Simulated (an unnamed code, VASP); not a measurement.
# C in VASP and in the unnamed code

File INCAR:

```
SYSTEM = C
ALGO     = Normal         ! electronic algorithm
EDIFF    = 1E-7           ! SCF threshold, eV
ENCUT    = 520            ! plane-wave cutoff, eV
GGA      = PE             ! functional
ISIF     = 2              ! what is computed and relaxed
ISMEAR   = 0              ! smearing method
IVDW     = 12             ! dispersion correction
LASPH    = .TRUE.         ! aspherical terms in the spheres
LCHARG   = .TRUE.         ! write CHGCAR
LELF     = .TRUE.         ! ELF
LREAL    = .FALSE.        ! projectors in reciprocal space
LVHAR    = .TRUE.       
LWAVE    = .FALSE.        ! write WAVECAR
NBANDS   = 11             ! bands
NELM     = 100            ! most SCF steps
PREC     = Accurate       ! precision mode
SIGMA    = 0.03           ! smearing width, eV
```

File KPOINTS:

```
k-points
0
G
  16 16 16
  0 0 0
```

The input POSCAR:

```
C
1.0
    0.0000000000      2.1621849493      3.4425960629
    1.2490042705      0.0000000000      3.4425960629
    1.2490042705      2.1621849493      0.0000000000
C
2
Direct
    0.1666966007      0.8333033993      0.1666966007
    0.8333033993      0.1666966007      0.8333033993
```

Input for the unnamed code:

```yaml
crystal:
  lattice:
    - [0.0, 2.1621849493, 3.4425960629]
    - [1.2490042705, 0.0, 3.4425960629]
    - [1.2490042705, 2.1621849493, 0.0]
  atoms:
    - { symbol: C, position: [0.1666966007, 0.8333033993, 0.1666966007] }
    - { symbol: C, position: [0.8333033993, 0.1666966007, 0.8333033993] }
basis:
  ecutwfc: 520.0
kpoints:
  mp_grid: { grid: [16, 16, 16] }
hamiltonian:
  xc: pbe
  pseudopotentials: { kind: paw, paw: { folder: soft_1 } }
  dispersion: d3bj
scf:
  occupations: { method: gaussian, width: 0.03 }
output:
  forces: true
  stress: true
  eigenvalues: true
```

Alike in both runs: task single point; functional PBE; dispersion D3(BJ); k mesh 16 × 16 × 16; occupations gaussian, width 0.03 eV; no spin polarisation.

```csv
,VASP,unnamed code
version,VASP 6.6.1,unnamed code
potentials or method,"VASP PAW PBE potentials, release 64 (C)","scalar-relativistic, plane waves, PAW"
plane-wave cutoff (eV),520,520
valence electrons in the cell,8,8
```

```tsv
	VASP	unnamed code	unnamed code less VASP
gap on the k mesh at the Fermi level (eV)	0.28	0.28	+0.001
least direct gap on the mesh (eV)	0.33	0.33	+0.001
pressure (GPa)	-10.1	-10.5	-0.42
traceless stress, the component that is largest in VASP (GPa)	9.84	10.32	+0.484
rms of the force components (eV/Å)	0.012	0.012	+0.0001
```

Atom by atom the forces differ by 0.000 eV/Å (rms over components).

Time and hardware:

- unnamed code: 3.1 s of wall time on 1 thread of an AMD EPYC 9R45 (Zen 5), started by `dft run input.yaml --threads 1 --pin off --max-ram 2048MiB --backend cpu --events-out ev --progress --plain --runs-dir out`.

Each run was timed once on a shared host, so it is rough. A time includes anything else that the run computed. The unnamed code was a development build.
